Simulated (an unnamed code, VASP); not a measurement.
# Two plane-wave programs on PbS

Contents of INCAR:

```
SYSTEM = PbS
PREC = Accurate
ENCUT = 520
EDIFF = 1E-6
ISMEAR = 0
SIGMA = 0.02
LREAL = .FALSE.
LASPH = .TRUE.
NELM = 100
ALGO = Normal
ISIF = 2
LWAVE = .FALSE.
LCHARG = .TRUE.
GGA = CA
LELF = .TRUE.
LVHAR = .TRUE.
NBANDS = 28
```

Contents of KPOINTS:

```
regular mesh
0
G
  8 8 6
  0 0 0
```

File POSCAR:

```
PbS
1.0
    2.9614765721     -2.9670407458      0.1816208973
    2.9614765721      2.9670407458      0.1816208973
   -0.3633243756      0.0000000000      5.9243026098
Pb S
2 2
Direct
    0.7499985725      0.7499985725      0.7499492225
    0.2500014275      0.2500014275      0.2500507775
    0.2500053769      0.2500053769      0.7498460568
    0.7499946231      0.7499946231      0.2501539432
```

Input for the unnamed code:

```yaml
crystal:
  lattice:
    - [2.9614765721, -2.9670407458, 0.1816208973]
    - [2.9614765721, 2.9670407458, 0.1816208973]
    - [-0.3633243756, 0.0, 5.9243026098]
  atoms:
    - { symbol: Pb, position: [0.7499985725, 0.7499985725, 0.7499492225] }
    - { symbol: Pb, position: [0.2500014275, 0.2500014275, 0.2500507775] }
    - { symbol: S, position: [0.2500053769, 0.2500053769, 0.7498460568] }
    - { symbol: S, position: [0.7499946231, 0.7499946231, 0.2501539432] }
basis:
  ecutwfc: 420
kpoints:
  mp_grid: { grid: [8, 8, 6] }
  band_path:
    path:
      - [[0.0, 0.0, 0.0], [0.0, 0.5, 2.0e-08], [0.5, 0.49999997, 3.0e-08], [0.0, 0.0, 0.0], [0.0, 0.0, 0.5], [0.0, 0.5, 0.50000002], [0.5, 0.49999997, 0.50000003], [0.0, 0.0, 0.5]]
      - [[0.0, 0.5, 2.0e-08], [0.0, 0.5, 0.50000002]]
      - [[0.5, 0.49999997, 3.0e-08], [0.5, 0.49999997, 0.50000003]]
    npoints: 14
hamiltonian:
  xc: lda
scf:
  occupations: { method: gaussian, width: 0.02 }
  n_extra_bands: 10
output:
  forces: true
  stress: true
  eigenvalues: true
  populations: true
  dos: { projected: true, de: 0.02, nscf_kmesh: { grid: [12, 12, 9] } }
  bader: true
```

Alike in both runs: task single point; functional LDA; k mesh 8 × 8 × 6; occupations gaussian, width 0.02 eV; no spin polarisation.

|  | VASP | unnamed code |
| --- | --- | --- |
| version | VASP 6.6.1 | unnamed code |
| potentials or method | VASP PAW LDA potentials, release 64 (Pb_d, S) | scalar-relativistic, plane waves, PAW |
| plane-wave cutoff (eV) | 520 | 420 |
| valence electrons in the cell | 40 | 40 |

The unnamed code gave:

```
gap on the k mesh at the Fermi level (eV) : 0.24
least direct gap on the mesh (eV)         : 0.24
pressure (GPa)                            : -2.7
```

Q: Which values does VASP return?

A: gap on the k mesh at the Fermi level (eV): 0.21; least direct gap on the mesh (eV): 0.21; pressure (GPa): -2.6.

LDA's correlation is that of Perdew and Zunger in VASP and of Perdew and Wang (1992) in the unnamed code. The unnamed code's warnings: structure snapped to symmetry.

Neither program's run includes spin-orbit coupling.

How long it took:

- unnamed code: 68 s of wall time on 1 thread of an Arm Neoverse V1, started by `dft run input.yaml --threads 1 --pin off --max-ram 2560MiB --backend cpu --events-out ev --progress --plain --runs-dir out`.

Each run was timed once on a host shared with other jobs, which can slow it. A run may also have computed things that aren't shown. The unnamed code was a development build.
